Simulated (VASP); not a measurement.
# HfC4 (P-3m1) in VASP: single point with PBE

Aim: the single point of HfC4 with PBE.

Program: VASP 6.6.1. These are calculated values, not measurements. Logs are shortened: lines on timing, memory, paths and dates and some standing lists are left out, and cuts for length are marked.

## 1. The cell of the first run

Symmetry: P-3m1, No. 164, trigonal system. The conventional cell has a = 4.319 Å, b = 4.319 Å, c = 10.260 Å, α = 90.00°, β = 90.00°, γ = 120.00°. Within 3.3 Å of Hf (site symmetry -3m) lie 12 C at 2.50 Å. Within 3.3 Å of Hf (site symmetry 3m) lie 6 C at 2.49 Å and 3 Hf at 3.27 Å. C (site symmetry 1) has 3 C at 1.43 to 1.45 Å within 1.9 Å.

## 2. Single point, PBE

INCAR reads:

```
  ALGO = Normal
  EDIFF = 1E-6
  ENCUT = 600
  GGA = PE
  GGA_COMPAT = F
  ISIF = 2
  ISMEAR = 0
  LASPH = T
  LCHARG = F
  LREAL = F
  LWAVE = F
  NBANDS = 52
  NELM = 120
  PREC = Accurate
  SIGMA = 0.1
```

KPOINTS reads:

```
k-points
0
Gamma
  6 6 2
```

POSCAR reads:

```
HfC4
1.0
    4.3193673724      0.0000000000      0.0000000000
   -2.1596836862      3.7406818728      0.0000000000
    0.0000000000      0.0000000000     10.2604313118
Hf C
3 12
Direct
    0.0000000000      0.0000000000      0.0000000000
    0.3333333333      0.6666666667      0.3970388706
    0.6666666667      0.3333333333      0.6029611294
    0.6662367330      0.6670278577      0.8009459252
    0.0007911248      0.6670278577      0.8009459252
    0.0007911248      0.3337632670      0.8009459252
    0.3329721423      0.3337632670      0.8009459252
    0.3329721423      0.9992088752      0.8009459252
    0.6662367330      0.9992088752      0.8009459252
    0.6670278577      0.6662367330      0.1990540748
    0.9992088752      0.6662367330      0.1990540748
    0.3337632670      0.3329721423      0.1990540748
    0.9992088752      0.3329721423      0.1990540748
    0.3337632670      0.0007911248      0.1990540748
    0.6670278577      0.0007911248      0.1990540748
```

Potentials or basis: VASP PAW PBE potentials, release 64 (Hf_pv, C).

On the command line:

```
$ cat potpaw_PBE.64/Hf_pv/POTCAR potpaw_PBE.64/C/POTCAR > POTCAR
$ mpirun -np 1 vasp_std > vasp.out
```

OUTCAR:

```text
EDIFF = 1E-6
   ENCUT = 600
   GGA = PE
   ISIF = 2
   ISMEAR = 0
   LASPH = T
   LREAL = F
   NELM = 120
   PREC = Accurate

 ion  position               nearest neighbor table
   1  0.000  0.000  0.000-   9 2.50  14 2.50  11 2.50   6 2.50  12 2.50   4 2.50  10 2.50   7 2.50
                             8 2.50  15 2.50   5 2.50  13 2.50
   2  0.333  0.667  0.397-  11 2.49  10 2.49  13 2.49  14 2.49  12 2.49  15 2.49   3 3.27   3 3.27
                             3 3.27
   3  0.667  0.333  0.603-   6 2.49   7 2.49   5 2.49   9 2.49   4 2.49   8 2.49   2 3.27   2 3.27
                             2 3.27
   4  0.666  0.667  0.801-   9 1.43   7 1.44   5 1.45   3 2.49   1 2.50
   5  0.001  0.667  0.801-   8 1.43   6 1.44   4 1.45   3 2.49   1 2.50
   6  0.001  0.334  0.801-   7 1.43   5 1.44   9 1.45   3 2.49   1 2.50
   7  0.333  0.334  0.801-   6 1.43   4 1.44   8 1.45   3 2.49   1 2.50
   8  0.333  0.999  0.801-   5 1.43   9 1.44   7 1.45   3 2.49   1 2.50
   9  0.666  0.999  0.801-   4 1.43   8 1.44   6 1.45   3 2.49   1 2.50
  10  0.667  0.666  0.199-  11 1.43  12 1.44  15 1.45   2 2.49   1 2.50
  11  0.999  0.666  0.199-  10 1.43  13 1.44  14 1.45   2 2.49   1 2.50
  12  0.334  0.333  0.199-  14 1.43  10 1.44  13 1.45   2 2.49   1 2.50
  13  0.999  0.333  0.199-  15 1.43  11 1.44  12 1.45   2 2.49   1 2.50
  14  0.334  0.001  0.199-  12 1.43  15 1.44  11 1.45   2 2.49   1 2.50
  15  0.667  0.001  0.199-  13 1.43  14 1.44  10 1.45   2 2.49   1 2.50

  LATTYP: Found a hexagonal cell.
 ALAT       =     4.3193673724
 C/A-ratio  =     2.3754477050

  Lattice vectors:

 A1 = (   4.3193673724,   0.0000000000,   0.0000000000)
 A2 = (  -2.1596836862,   3.7406818728,   0.0000000000)
 A3 = (   0.0000000000,   0.0000000000,  10.2604313118)

Analysis of symmetry for initial positions (statically):
=====================================================================
 Subroutine PRICEL returns:
 Original cell was already a primitive cell.

 Routine SETGRP: Setting up the symmetry group for a
 hexagonal supercell.

 Subroutine GETGRP returns: Found 12 space group operations
 (whereof 12 operations were pure point group operations)
 out of a pool of 24 trial point group operations.

The static configuration has the point symmetry D_3d.

Analysis of symmetry for dynamics (positions and initial velocities):
=====================================================================
 Subroutine PRICEL returns:
 Original cell was already a primitive cell.

 Routine SETGRP: Setting up the symmetry group for a
 hexagonal supercell.

 Subroutine GETGRP returns: Found 12 space group operations
 (whereof 12 operations were pure point group operations)
 out of a pool of 24 trial point group operations.

The dynamic configuration has the point symmetry D_3d.

 Subroutine INISYM returns: Found 12 space group operations
 (whereof 12 operations are pure point group operations),
 and found     1 'primitive' translations

----------------------------------------------------------------------------------------

                                     Primitive cell

  volume of cell :     165.7817

  direct lattice vectors                    reciprocal lattice vectors
     4.319367372  0.000000000  0.000000000     0.231515385  0.133665470  0.000000000
    -2.159683686  3.740681873  0.000000000     0.000000000  0.267330940  0.000000000
     0.000000000  0.000000000 10.260431312     0.000000000  0.000000000  0.097461790

  length of vectors
     4.319367372  4.319367372 10.260431312     0.267330940  0.267330940  0.097461790

  position of ions in fractional coordinates (direct lattice)
     0.000000000  0.000000000  0.000000000
     0.333333333  0.666666667  0.397038871
     0.666666667  0.333333333  0.602961129
     0.666236733  0.667027858  0.800945925
     0.000791125  0.667027858  0.800945925
     0.000791125  0.333763267  0.800945925
     0.332972142  0.333763267  0.800945925
     0.332972142  0.999208875  0.800945925
     0.666236733  0.999208875  0.800945925
     0.667027858  0.666236733  0.199054075
     0.999208875  0.666236733  0.199054075
     0.333763267  0.332972142  0.199054075
     0.999208875  0.332972142  0.199054075
[... 37 lines left out ...]
     0.044555157  0.044555157  0.048730895

  Shift w.r.t. Gamma in fractional coordinates (k-lattice)
     0.000000000  0.000000000  0.000000000

 Subroutine IBZKPT returns following result:
 ===========================================

 Found     14 irreducible k-points:

 Following reciprocal coordinates:
            Coordinates               Weight
  0.000000  0.000000  0.000000      1.000000
  0.166667 -0.000000  0.000000      6.000000
  0.333333  0.000000  0.000000      6.000000
  0.500000  0.000000  0.000000      3.000000
  0.166667  0.166667  0.000000      6.000000
  0.333333  0.166667  0.000000     12.000000
  0.333333  0.333333  0.000000      2.000000
  0.000000  0.000000  0.500000      1.000000
  0.166667 -0.000000  0.500000      6.000000
  0.333333  0.000000  0.500000      6.000000
  0.500000  0.000000  0.500000      3.000000
  0.166667  0.166667  0.500000      6.000000
  0.333333  0.166667  0.500000     12.000000
  0.333333  0.333333  0.500000      2.000000
   k-points           NKPTS =     14   k-points in BZ     NKDIM =     14   number of bands    NBANDS=     52
   number of dos      NEDOS =    301   number of ions     NIONS =     15
   total plane-waves  NPLWV = 108864
   dimension x,y,z NGX =    36 NGY =   36 NGZ =   84
   dimension x,y,z NGXF=    72 NGYF=   72 NGZF=  168
   ions per type =               3  12
   NGX,Y,Z   is equivalent  to a cutoff of  13.86, 13.86, 13.61 a.u.
   NGXF,Y,Z  is equivalent  to a cutoff of  27.71, 27.71, 27.22 a.u.
 SYSTEM =  unknown system
   PREC   = accura    normal or accurate (medium, high low for compatibility)
   ISTART =      0    job   : 0-new  1-cont  2-samecut
   ICHARG =      2    charge: 1-file 2-atom 10-const
   ISPIN  =      1    spin polarized calculation?
   LNONCOLLINEAR =      F non collinear calculations
   LSORBIT =      F    spin-orbit coupling
   LASPH  =      T    aspherical Exc in radial PAW
   ENCUT  =  600.0 eV  44.10 Ry    6.64 a.u.   8.63  8.63 20.49*2*pi/ulx,y,z
   NELM   =    120;   NELMIN=  2; NELMDL= -5     # of ELM steps
   EDIFF  = 0.1E-05   stopping-criterion for ELM
   LREAL  =      F    real-space projection
   EDIFFG = 0.1E-04   stopping-criterion for IOM
   NSW    =      0    number of steps for IOM
   IBRION =     -1    ionic relax: 0-MD 1-quasi-New 2-CG
   NFREE  =      0    steps in history (QN), initial steepest desc. (CG)
   ISIF   =      2    stress and relaxation
   ISYM   =      2    0-nonsym 1-usesym 2-fastsym
   POTIM  = 0.5000    time-step for ionic-motion
   TEBEG  =    0.0;   TEEND  =   0.0 temperature during run
   PSTRESS=    0.0 pullay stress
   NELECT =      78.0000    total number of electrons
   NUPDOWN=      -1.0000    fix difference up-down
   EMIN   =  10.00;   EMAX   =-10.00  energy-range for DOS
   EFERMI =   0.00;   METHOD = LEGACY
   ISMEAR =     0;   SIGMA  =   0.10  broadening in eV -4-tet -1-fermi 0-gaus
   EFERMI_NEDOS =   21; number of points for ismear=-14 and -15
   IALGO  =     38    algorithm
   IMIX   =      4    mixing-type and parameters
     AMIX     =   0.40;   BMIX     =  1.00
     AMIX_MAG =   1.60;   BMIX_MAG =  1.00
  volume/ion in A,a.u.               =      11.05        74.58
  Fermi-wavevector in a.u.,A,eV,Ry     =   1.273291  2.406170 22.058702  1.621269
  Thomas-Fermi vector in A             =   2.406122
   LORBIT       =      0    0 simple, 1 ext, 2 COOP (PROOUT), +10 PAW based schemes
   GGA     = PE    functional components
   LHFCALC =     F    Hartree Fock is set to
   AEXX    =    0.0000 exact exchange contribution
   IVDW    =     0    specifies the selected vdW correction
   LEPSILON=     F    determine dielectric tensor
   LRPA    =     F    only Hartree local field effects (RPA)
 non-spin polarized calculation
 Gauss-broadening in eV      SIGMA  =   0.10
  energy-cutoff  :      600.00
  volume of cell :      165.78
 maximum number of plane-waves:      5545
 NGX is ok and might be reduce to    36

 number of electron      78.0000003 magnetization

 Free energy of the ion-electron system (eV)
  ---------------------------------------------------
  ext. energy  EPLUGINS =         0.00000000
  ---------------------------------------------------
  free energy    TOTEN  =      -135.53312470 eV

  energy without entropy =     -135.51090420  energy(sigma->0) =     -135.52201445

 E-fermi :   6.2793     XC(G=0): -10.9987

 val. band max:        6.0912870523   @ k =   0.3333   0.3333   0.0000
 cond. band min:       6.2877615770   @ k =   0.3333   0.1667   0.0000
 fundamental gap:      0.1964745247
 Fermi energy:         6.2792784425

 k-point     1 :       0.0000    0.0000    0.0000
  band No.  band energies     occupation
      1     -26.0807      2.00000
      2     -25.7667      2.00000
      3     -25.6658      2.00000
      4     -25.6658      2.00000
      5     -25.6325      2.00000
      6     -25.6325      2.00000
[... 745 lines left out ...]
     50       9.2510      0.00000
     51       9.2510      0.00000
 [bands above 51 left out]

------------------------ aborting loop because EDIFF is reached ----------------------------------------

  FORCE on cell =-STRESS in cart. coord.  units (eV):
  Direction    XX          YY          ZZ          XY          YZ          ZX
  --------------------------------------------------------------------------------------
  -------------------------------------------------------------------------------------
  Total        0.1058978      0.1058978     -2.0309215      0.0000000      0.0000000      0.0000000
  in kB        1.0234364      1.0234364    -19.6275990      0.0000000      0.0000000      0.0000000
  external PRESSURE =      -5.8602421 kB  Pullay stress =       0.0000000 kB

 VOLUME and BASIS-vectors are now :
 -----------------------------------------------------------------------------
  energy-cutoff  :      600.00
  volume of cell :      165.78
      direct lattice vectors                 reciprocal lattice vectors
     4.319367372  0.000000000  0.000000000     0.231515385  0.133665470  0.000000000
    -2.159683686  3.740681873  0.000000000     0.000000000  0.267330940  0.000000000
     0.000000000  0.000000000 10.260431312     0.000000000  0.000000000  0.097461790

 POSITION                                       TOTAL-FORCE (eV/Angst)
 -----------------------------------------------------------------------------------
      0.00000      0.00000      0.00000         0.000000     -0.000000     -0.000000
     -0.00000      2.49379      4.07379        -0.000000     -0.000000     -0.199180
      2.15968      1.24689      6.18664         0.000000     -0.000000      0.199180
      1.43715      2.49514      8.21805         0.054866      0.011357      0.006063
     -1.43715      2.49514      8.21805        -0.054866      0.011357      0.006063
     -0.71741      1.24850      8.21805        -0.017597     -0.053194      0.006063
      0.71741      1.24850      8.21805         0.017597     -0.053194      0.006063
     -0.71975      3.73772      8.21805        -0.037269      0.041837      0.006063
      0.71975      3.73772      8.21805         0.037269      0.041837      0.006063
      1.44228      2.49218      2.04238        -0.017597      0.053194     -0.006063
      2.87709      2.49218      2.04238         0.017597      0.053194     -0.006063
      0.72253      1.24554      2.04238        -0.054866     -0.011357     -0.006063
      3.59684      1.24554      2.04238         0.054866     -0.011357     -0.006063
      1.43994      0.00296      2.04238        -0.037269     -0.041837     -0.006063
      2.87943      0.00296      2.04238         0.037269     -0.041837     -0.006063
 -----------------------------------------------------------------------------------
    total drift:                               -0.000000     -0.000000     -0.000000

  FREE ENERGIE OF THE ION-ELECTRON SYSTEM (eV)
  ---------------------------------------------------
  free  energy   TOTEN  =      -135.5331247007 eV

  energy  without entropy=     -135.5109042033  energy(sigma->0) =     -135.52201445
```

It took 3.4 min on 1 thread of Intel Xeon 8481C, shared host; peak memory 0.38 GiB.

What came out:

- Free energy: -135.5331 eV
- Pressure: -0.6 GPa
- Largest force: 0.199 eV/Å
- Band gap on the k mesh: zero (bands 39 and 40 overlap by 1.73 eV)

Forces on the atoms (eV/Å):
```
Hf   0.000  0.000  0.000
Hf   0.000  0.000 -0.199
Hf   0.000  0.000  0.199
C    0.055  0.011  0.006
C   -0.055  0.011  0.006
C   -0.018 -0.053  0.006
C    0.018 -0.053  0.006
C   -0.037  0.042  0.006
C    0.037  0.042  0.006
C   -0.018  0.053 -0.006
C    0.018  0.053 -0.006
C   -0.055 -0.011 -0.006
C    0.055 -0.011 -0.006
C   -0.037 -0.042 -0.006
C    0.037 -0.042 -0.006
```

Caveat: spin-orbit coupling is left out, which moves the levels of the heavy elements.

The gap in the log of VASP goes by the Fermi energy; the results here count the filled bands.